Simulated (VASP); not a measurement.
# W (Pm-3n) in VASP: relaxation of cell and atoms with PBEsol

Aim: the relaxation of cell and atoms of W with PBEsol.

Everything below comes from runs of VASP 6.6.1. Logs are shortened: lines on timing, memory, paths and dates and some standing lists are left out, and cuts for length are marked.

## (1) The cell of the first run

The structure is cubic, space group Pm-3n (No. 223). Conventional cell: a = 5.062 Å, b = 5.062 Å, c = 5.062 Å, α = 90.00°, β = 90.00°, γ = 90.00°. Within 3.3 Å of W (site symmetry -4m2) lie 14 W at 2.53 to 3.10 Å. W (site symmetry m-3) has 12 W at 2.83 Å within 3.7 Å.

## (2) Relaxation of cell and atoms, PBEsol

Input file INCAR:

```
PREC = Accurate ; ENCUT = 600
EDIFF = 1E-6 ; ISMEAR = 0
SIGMA = 0.1 ; LREAL = F
LASPH = T ; NELM = 100
ALGO = Fast ; ISIF = 3
LWAVE = F ; LCHARG = F
GGA = PS ; IBRION = 2
NSW = 100 ; EDIFFG = -0.005
```

Input file KPOINTS:

```
Automatic mesh
0
Gamma
  8 8 8
```

Input file POSCAR:

```
W
1.0
    5.0622703800      0.0000000000      0.0000000000
    0.0000000000      5.0622703800      0.0000000000
    0.0000000000      0.0000000000      5.0622703800
W
8
Direct
    0.2500000000      0.0000000000      0.5000000000
    0.7500000000      0.0000000000      0.5000000000
    0.0000000000      0.5000000000      0.2500000000
    0.0000000000      0.5000000000      0.7500000000
    0.5000000000      0.7500000000      0.0000000000
    0.5000000000      0.2500000000      0.0000000000
    0.0000000000      0.0000000000      0.0000000000
    0.5000000000      0.5000000000      0.5000000000
```

Potentials or basis: VASP PAW PBE potentials, release 64 (W_sv).

Launch:

```console
cat potpaw_PBE.64/W_sv/POTCAR > POTCAR
mpirun -np 1 vasp_std > vasp.out
```

OUTCAR:

```text
PREC = Accurate
   ENCUT = 600
   EDIFF = 1E-6
   ISMEAR = 0
   LREAL = F
   LASPH = T
   NELM = 100
   ISIF = 3
   GGA = PS
   IBRION = 2
   NSW = 100
   EDIFFG = -0.005

 ion  position               nearest neighbor table
   1  0.250  0.000  0.500-   2 2.53   2 2.53   8 2.83   7 2.83   8 2.83   7 2.83   4 3.10   5 3.10
                             6 3.10   5 3.10   3 3.10   4 3.10   6 3.10   3 3.10
   2  0.750  0.000  0.500-   1 2.53   1 2.53   8 2.83   7 2.83   8 2.83   7 2.83   4 3.10   5 3.10
                             6 3.10   5 3.10   3 3.10   4 3.10   6 3.10   3 3.10
   3  0.000  0.500  0.250-   4 2.53   4 2.53   8 2.83   7 2.83   7 2.83   8 2.83   1 3.10   5 3.10
                             1 3.10   2 3.10   6 3.10   5 3.10   6 3.10   2 3.10
   4  0.000  0.500  0.750-   3 2.53   3 2.53   8 2.83   7 2.83   7 2.83   8 2.83   1 3.10   5 3.10
                             1 3.10   2 3.10   6 3.10   5 3.10   6 3.10   2 3.10
   5  0.500  0.750  0.000-   6 2.53   6 2.53   8 2.83   8 2.83   7 2.83   7 2.83   3 3.10   1 3.10
                             2 3.10   4 3.10   1 3.10   3 3.10   4 3.10   2 3.10
   6  0.500  0.250  0.000-   5 2.53   5 2.53   8 2.83   8 2.83   7 2.83   7 2.83   3 3.10   1 3.10
                             2 3.10   4 3.10   1 3.10   3 3.10   4 3.10   2 3.10
   7  0.000  0.000  0.000-   1 2.83   2 2.83   3 2.83   4 2.83   5 2.83   6 2.83   1 2.83   2 2.83
                             3 2.83   4 2.83   5 2.83   6 2.83
   8  0.500  0.500  0.500-   1 2.83   2 2.83   3 2.83   4 2.83   5 2.83   6 2.83   5 2.83   6 2.83
                             1 2.83   2 2.83   3 2.83   4 2.83

  LATTYP: Found a simple cubic cell.
 ALAT       =     5.0622703800

  Lattice vectors:

 A1 = (   5.0622703800,   0.0000000000,   0.0000000000)
 A2 = (   0.0000000000,   5.0622703800,   0.0000000000)
 A3 = (   0.0000000000,   0.0000000000,   5.0622703800)

Analysis of symmetry for initial positions (statically):
=====================================================================
 Subroutine PRICEL returns:
 Original cell was already a primitive cell.

 Routine SETGRP: Setting up the symmetry group for a
 simple cubic supercell.

 Subroutine GETGRP returns: Found 48 space group operations
 (whereof 24 operations were pure point group operations)
 out of a pool of 48 trial point group operations.

The static configuration has the point symmetry T_h .
 The point group associated with its full space group is O_h .

Analysis of symmetry for dynamics (positions and initial velocities):
=====================================================================
 Subroutine PRICEL returns:
 Original cell was already a primitive cell.

 Routine SETGRP: Setting up the symmetry group for a
 simple cubic supercell.

 Subroutine GETGRP returns: Found 48 space group operations
 (whereof 24 operations were pure point group operations)
 out of a pool of 48 trial point group operations.

The dynamic configuration has the point symmetry T_h .
 The point group associated with its full space group is O_h .

 Subroutine INISYM returns: Found 48 space group operations
 (whereof 24 operations are pure point group operations),
 and found     1 'primitive' translations

----------------------------------------------------------------------------------------

                                     Primitive cell

  volume of cell :     129.7287

  direct lattice vectors                    reciprocal lattice vectors
     5.062270380  0.000000000  0.000000000     0.197539824  0.000000000  0.000000000
     0.000000000  5.062270380  0.000000000     0.000000000  0.197539824  0.000000000
     0.000000000  0.000000000  5.062270380     0.000000000  0.000000000  0.197539824

  length of vectors
     5.062270380  5.062270380  5.062270380     0.197539824  0.197539824  0.197539824

  position of ions in fractional coordinates (direct lattice)
     0.250000000  0.000000000  0.500000000
     0.750000000  0.000000000  0.500000000
     0.000000000  0.500000000  0.250000000
     0.000000000  0.500000000  0.750000000
     0.500000000  0.750000000  0.000000000
     0.500000000  0.250000000  0.000000000
     0.000000000  0.000000000  0.000000000
     0.500000000  0.500000000  0.500000000

  ion indices of the primitive-cell ions
   primitive index   ion index
                 1           1
                 2           2
                 3           3
                 4           4
                 5           5
                 6           6
                 7           7
                 8           8

----------------------------------------------------------------------------------------

 KPOINTS: Automatic mesh

Automatic generation of k-mesh.
 Grid dimensions read from file:
 generate k-points for:    8    8    8

 Generating k-lattice:

  Cartesian coordinates                     Fractional coordinates (reciprocal lattice)
     0.024692478  0.000000000  0.000000000     0.125000000  0.000000000  0.000000000
     0.000000000  0.024692478  0.000000000     0.000000000  0.125000000  0.000000000
     0.000000000  0.000000000  0.024692478     0.000000000  0.000000000  0.125000000

  Length of vectors
     0.024692478  0.024692478  0.024692478

  Shift w.r.t. Gamma in fractional coordinates (k-lattice)
     0.000000000  0.000000000  0.000000000

 Subroutine IBZKPT returns following result:
 ===========================================

 Found     35 irreducible k-points:

 Following reciprocal coordinates:
            Coordinates               Weight
  0.000000  0.000000  0.000000      1.000000
  0.125000  0.000000  0.000000      6.000000
  0.250000  0.000000  0.000000      6.000000
  0.375000  0.000000  0.000000      6.000000
  0.500000  0.000000  0.000000      3.000000
  0.125000  0.125000  0.000000     12.000000
[... 16 lines left out ...]
  0.375000  0.375000  0.125000     24.000000
  0.500000  0.375000  0.125000     24.000000
 [... further k-points ...]
   k-points           NKPTS =     35   k-points in BZ     NKDIM =     35   number of bands    NBANDS=     67
   number of dos      NEDOS =    301   number of ions     NIONS =      8
   total plane-waves  NPLWV =  64000
   dimension x,y,z NGX =    40 NGY =   40 NGZ =   40
   dimension x,y,z NGXF=    80 NGYF=   80 NGZF=   80
   ions per type =               8
   NGX,Y,Z   is equivalent  to a cutoff of  13.14, 13.14, 13.14 a.u.
   NGXF,Y,Z  is equivalent  to a cutoff of  26.27, 26.27, 26.27 a.u.
 SYSTEM =  unknown system
   PREC   = accura    normal or accurate (medium, high low for compatibility)
   ISTART =      0    job   : 0-new  1-cont  2-samecut
   ICHARG =      2    charge: 1-file 2-atom 10-const
   ISPIN  =      1    spin polarized calculation?
   LNONCOLLINEAR =      F non collinear calculations
   LSORBIT =      F    spin-orbit coupling
   LASPH  =      T    aspherical Exc in radial PAW
   ENCUT  =  600.0 eV  44.10 Ry    6.64 a.u.  10.11 10.11 10.11*2*pi/ulx,y,z
   NELM   =    100;   NELMIN=  2; NELMDL= -5     # of ELM steps
   EDIFF  = 0.1E-05   stopping-criterion for ELM
   LREAL  =      F    real-space projection
   EDIFFG = -.5E-02   stopping-criterion for IOM
   NSW    =    100    number of steps for IOM
   IBRION =      2    ionic relax: 0-MD 1-quasi-New 2-CG
   NFREE  =      1    steps in history (QN), initial steepest desc. (CG)
   ISIF   =      3    stress and relaxation
   ISYM   =      2    0-nonsym 1-usesym 2-fastsym
   POTIM  = 0.5000    time-step for ionic-motion
   TEBEG  =    0.0;   TEEND  =   0.0 temperature during run
   PSTRESS=    0.0 pullay stress
   NELECT =     112.0000    total number of electrons
   NUPDOWN=      -1.0000    fix difference up-down
   EMIN   =  10.00;   EMAX   =-10.00  energy-range for DOS
   EFERMI =   0.00;   METHOD = LEGACY
   ISMEAR =     0;   SIGMA  =   0.10  broadening in eV -4-tet -1-fermi 0-gaus
   EFERMI_NEDOS =   21; number of points for ismear=-14 and -15
   IALGO  =     68    algorithm
   IMIX   =      4    mixing-type and parameters
     AMIX     =   0.40;   BMIX     =  1.00
     AMIX_MAG =   1.60;   BMIX_MAG =  1.00
  volume/ion in A,a.u.               =      16.22       109.43
  Fermi-wavevector in a.u.,A,eV,Ry     =   1.558842  2.945785 33.062010  2.429989
  Thomas-Fermi vector in A             =   2.662288
   LORBIT       =      0    0 simple, 1 ext, 2 COOP (PROOUT), +10 PAW based schemes
   GGA     = PS    functional components
   LHFCALC =     F    Hartree Fock is set to
   AEXX    =    0.0000 exact exchange contribution
   IVDW    =     0    specifies the selected vdW correction
   LEPSILON=     F    determine dielectric tensor
   LRPA    =     F    only Hartree local field effects (RPA)
 conjugate gradient relaxation of ions
 non-spin polarized calculation
 RMM-DIIS sequential band-by-band and
 Gauss-broadening in eV      SIGMA  =   0.10
  energy-cutoff  :      600.00
  volume of cell :      129.73
 maximum number of plane-waves:      4385
   NGX = 21   NGY = 21   NGZ = 21

--------------------------------------- Ionic step        1  -------------------------------------------

 number of electron     111.9999971 magnetization

 Free energy of the ion-electron system (eV)
  ---------------------------------------------------
  ext. energy  EPLUGINS =         0.00000000
  ---------------------------------------------------
  free energy    TOTEN  =      -109.65567499 eV

  energy without entropy =     -109.64565295  energy(sigma->0) =     -109.65066397

------------------------ aborting loop because EDIFF is reached ----------------------------------------

  FORCE on cell =-STRESS in cart. coord.  units (eV):
  Direction    XX          YY          ZZ          XY          YZ          ZX
  --------------------------------------------------------------------------------------
  -------------------------------------------------------------------------------------
  Total       -3.8848149     -3.8848149     -3.8848149      0.0000000     -0.0000000      0.0000000
  in kB      -47.9783054    -47.9783054    -47.9783054      0.0000000     -0.0000000      0.0000000
  external PRESSURE =     -47.9783054 kB  Pullay stress =       0.0000000 kB
[... 111 lines left out ...]
  energy  without entropy=     -109.6758125964  energy(sigma->0) =     -109.68082454

--------------------------------------- Ionic step        4  -------------------------------------------

 number of electron     111.9999961 magnetization

 Free energy of the ion-electron system (eV)
  ---------------------------------------------------
  ext. energy  EPLUGINS =         0.00000000
  ---------------------------------------------------
  free energy    TOTEN  =      -109.68585231 eV

  energy without entropy =     -109.67582525  energy(sigma->0) =     -109.68083878

 E-fermi :  10.9439     XC(G=0): -13.7055

 val. band max:       10.8860856654   @ k =   0.3750   0.3750   0.1250
 cond. band min:      10.9592861088   @ k =   0.1250   0.1250   0.0000
 fundamental gap:      0.0732004434
 Fermi energy:        10.9438846507

 k-point     1 :       0.0000    0.0000    0.0000
  band No.  band energies     occupation
      1     -63.0404      2.00000
      2     -62.9905      2.00000
      3     -62.9905      2.00000
      4     -62.8414      2.00000
      5     -62.8414      2.00000
      6     -62.8414      2.00000
[... 1669 lines left out ...]
     66      13.7680      0.00000
     67      13.8551      0.00000

 [... further k-points ...]

------------------------ aborting loop because EDIFF is reached ----------------------------------------

  FORCE on cell =-STRESS in cart. coord.  units (eV):
  Direction    XX          YY          ZZ          XY          YZ          ZX
  --------------------------------------------------------------------------------------
  -------------------------------------------------------------------------------------
  Total        0.0269236      0.0269236      0.0269236      0.0000000     -0.0000000     -0.0000000
  in kB        0.3377133      0.3377133      0.3377133      0.0000000     -0.0000000     -0.0000000
  external PRESSURE =       0.3377133 kB  Pullay stress =       0.0000000 kB
[... 23 lines left out ...]
  FREE ENERGIE OF THE ION-ELECTRON SYSTEM (eV)
  ---------------------------------------------------
  free  energy   TOTEN  =      -109.6858523135 eV

  energy  without entropy=     -109.6758252535  energy(sigma->0) =     -109.68083878

 reached required accuracy - stopping structural energy minimisation
```

Run time: 9.6 min. Hardware: 1 thread of Intel Xeon 6975P-C (Granite Rapids), shared host; peak memory 0.42 GiB.

Results:

| Quantity | Value |
| --- | --- |
| Free energy | -109.6859 eV |
| Relaxed volume | 15.97 Å³/atom |
| Relaxed cell | a = 5.036 Å, b = 5.036 Å, c = 5.036 Å, α = 90.00°, β = 90.00°, γ = 90.00° |
| Space group after relaxing (to 0.1 Å) | Pm-3n (No. 223) |
| Energy gained by relaxing | 3.8 meV/atom |
| Ionic steps | 4 |
| Pressure after relaxing | 0.0 GPa |
| Band gap on the k mesh | zero (bands 56 and 57 overlap by 0.92 eV) |

The path:
| step | energy change (eV) | largest force (eV/Å) | pressure (GPa) | volume (Å³) |
| --- | --- | --- | --- | --- |
| 1 | 0.0000 | 0.0000 | -4.80 | 129.73 |
| 2 | 0.3824 | 0.0000 | 20.10 | 120.82 |
| 3 | -0.0302 | 0.0000 | -0.14 | 127.78 |
| 4 | -0.0302 | 0.0000 | 0.03 | 127.73 |

Final structure:
```
W
1.0
     5.03615    0.00000    0.00000
     0.00000    5.03615    0.00000
     0.00000    0.00000    5.03615
W
8
Direct
  0.25000 0.00000 0.50000
  0.75000 0.00000 0.50000
  0.00000 0.50000 0.25000
  0.00000 0.50000 0.75000
  0.50000 0.75000 0.00000
  0.50000 0.25000 0.00000
  0.00000 0.00000 0.00000
  0.50000 0.50000 0.50000
```

Caveat: the PAW data sets were made with another functional, which shifts forces and pressure a little; spin-orbit coupling is left out, which moves the levels of the heavy elements.

The gap in the log of VASP goes by the Fermi energy; the results here count the filled bands.